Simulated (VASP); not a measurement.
SnS:

```xyz
8
Lattice="11.2000 0.0000 0.0000 0.0000 3.9870 0.0000 0.0000 0.0000 4.3340" Properties=species:S:1:pos:R:3 pbc="T T T"
Sn    1.3373    0.9968    0.5192
Sn    4.2627    2.9903    2.6862
Sn    6.9373    0.9968    1.6478
Sn    9.8627    2.9903    3.8148
S     9.5290    0.9968    2.0773
S     7.2710    2.9903    4.2443
S     3.9290    0.9968    0.0897
S     1.6710    2.9903    2.2567
```

| Quantity | Value |
| --- | --- |
| Program | VASP 6.6.1 |
| Task | relaxation of cell and atoms |
| Functional | PBE |
| Potentials or basis | VASP PAW PBE potentials, release 64 (Sn_d, S) |
| Cutoff | 520 eV |
| k mesh | 4 × 8 × 6 |
| Occupations | gaussian, width 0.02 eV |
| Spin | no spin polarisation |

At the start: pressure 2.2 GPa; volume 24.19 Å³/atom.

Q: How do energy, volume and symmetry change on relaxing?

A: Over 25 steps the energy falls by 7.5 meV/atom and the volume is 25.57 Å³/atom (+5.7 %); space group Pnma (No. 62, to 0.1 Å) before and after.

The path:
```
step  energy change (eV)  largest force (eV/Å)  pressure (GPa)  volume (Å³)
   1              0.0000                0.1394            2.24       193.53
   2             -0.0398                0.2261           -0.74       203.15
   3             -0.0479                0.1232            0.08       200.24
   4             -0.0510                0.1008            0.06       200.80
   5             -0.0566                0.0377            0.04       202.41
   6             -0.0533                0.0856            0.03       205.64
   7             -0.0575                0.0107            0.03       203.46
   8             -0.0588                0.0238           -0.04       204.07
   9             -0.0589                0.0316           -0.07       204.34
  10             -0.0594                0.0143            0.08       204.08
  11             -0.0594                0.0130            0.06       204.13
  12             -0.0595                0.0163           -0.05       204.57
  13             -0.0595                0.0099           -0.01       204.38
  14             -0.0596                0.0091           -0.01       204.40
  15             -0.0597                0.0071           -0.01       204.45
  16             -0.0597                0.0069           -0.01       204.56
  17             -0.0597                0.0108            0.01       204.51
  18             -0.0598                0.0123            0.02       204.49
  19             -0.0598                0.0102           -0.01       204.57
  20             -0.0599                0.0095           -0.05       204.75
  21             -0.0599                0.0088           -0.05       204.74
  22             -0.0599                0.0066           -0.04       204.71
  23             -0.0600                0.0030           -0.03       204.65
  24             -0.0600                0.0082            0.00       204.54
  25             -0.0600                0.0046           -0.01       204.59
```

Final structure:
```
CELL_PARAMETERS angstrom
11.43492 0.00000 0.00000
0.00000 4.02558 0.00000
0.00000 0.00000 4.44440
ATOMIC_POSITIONS crystal
Sn 0.12163 0.25000 0.12806
Sn 0.37837 0.75000 0.62806
Sn 0.62163 0.25000 0.37194
Sn 0.87837 0.75000 0.87194
S 0.85011 0.25000 0.47804
S 0.64989 0.75000 0.97804
S 0.35011 0.25000 0.02196
S 0.14989 0.75000 0.52196
```

Cost: the PBE cell relaxation behind this (8 atoms in its input) took 16 min of wall time on 8 MPI ranks of Intel Xeon Platinum 8488C (Sapphire Rapids). The command was `mpirun -np 8 vasp_std > vasp.out`. The host was shared with other jobs, which can slow a run.
